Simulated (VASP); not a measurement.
Ta: single point with r2SCAN

The system is Ta.

```xyz
1
Lattice="-1.6522 1.6522 1.6522 1.6522 -1.6522 1.6522 1.6522 1.6522 -1.6522" Properties=species:S:1:pos:R:3 pbc="T T T"
Ta    0.0000    0.0000    0.0000
```

```yaml
Program: VASP 6.6.1
Task: single point
Functional: r2SCAN
Potentials_or_basis: VASP PAW PBE potentials, release 64 (Ta_pv)
Cutoff: 550 eV
k_mesh: 18 × 18 × 18
Occupations: gaussian, width 0.05 eV
Spin: no spin polarisation
```

- Pressure: 0.6 GPa
- Band gap on the k mesh: zero (an odd number of electrons rules out a gap without spin polarisation)

Levels at points of the mesh, in eV from the Fermi level:
```csv
k point,band 4,band 5,band 6,band 7,band 8,band 9
"(0.00, 0.00, 0.00)",-8.32,0.84,0.84,0.84,4.33,4.33
"(0.50, 0.00, 0.00)",-4.55,-1.56,1.46,4.20,5.26,8.08
"(0.50, 0.50, 0.50)",-3.93,-3.93,7.10,7.10,7.10,9.00
```

Run time: 80 s on 1 thread of Intel Xeon 8481C, with other jobs on the host, peak memory 0.18 GiB.

Caveat: the PAW data sets were made with another functional, which shifts forces and pressure a little; spin-orbit coupling is left out, which moves the levels of the heavy elements.
